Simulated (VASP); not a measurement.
Crystal: Ti3Sn.

```xyz
4
Lattice="4.5400 0.0000 0.0000 0.0000 4.5400 0.0000 0.0000 0.0000 4.5400" Properties=species:S:1:pos:R:3 pbc="T T T"
Sn    0.0000    0.0000    0.0000
Ti    2.2700    0.0000    0.0000
Ti    0.0000    0.0000    2.2700
Ti    0.0000    2.2700    0.0000
```

```yaml
Program: VASP 6.6.1
Task: relaxation of cell and atoms
Functional: LDA
Potentials_or_basis: VASP PAW LDA potentials, release 64 (Sn_d, Ti_sv)
Cutoff: 500 eV
k_mesh: 5 × 5 × 5
Occupations: fermi-dirac, width 0.05 eV
Spin: no spin polarisation
```

At the start: pressure 33.9 GPa; volume 23.39 Å³/atom.

Q: Where does the relaxation end?

A: Over 5 steps the energy falls by 726.3 meV/atom and the volume is 32.34 Å³/atom (+38.2 %); space group Pm-3m (No. 221, to 0.1 Å) before and after.

Step by step:
```csv
step,energy change (eV),largest force (eV/Å),pressure (GPa),volume (Å³)
1,0.0000,0.0000,33.95,93.58
2,-1.2252,0.0000,-8.32,178.04
3,-2.9029,0.0000,-0.55,131.08
4,-2.9050,0.0000,-0.20,130.16
5,-2.9052,0.0000,0.13,129.34
```

Final structure:
```
CELL_PARAMETERS angstrom
5.05726 0.00000 0.00000
0.00000 5.05726 0.00000
0.00000 0.00000 5.05726
ATOMIC_POSITIONS crystal
Sn 0.00000 0.00000 0.00000
Ti 0.50000 0.00000 0.00000
Ti 0.00000 0.00000 0.50000
Ti 0.00000 0.50000 0.00000
```

Caveat: the volume moved by over 15 % at a fixed basis, so the end points are rough.

Timing: the LDA cell relaxation behind this (4 atoms in its input) took 1.8 min of wall time on one MPI rank of Intel Xeon 8481C. The command was `mpirun -np 1 vasp_std > vasp.out`. The host was shared, so the time is rough.
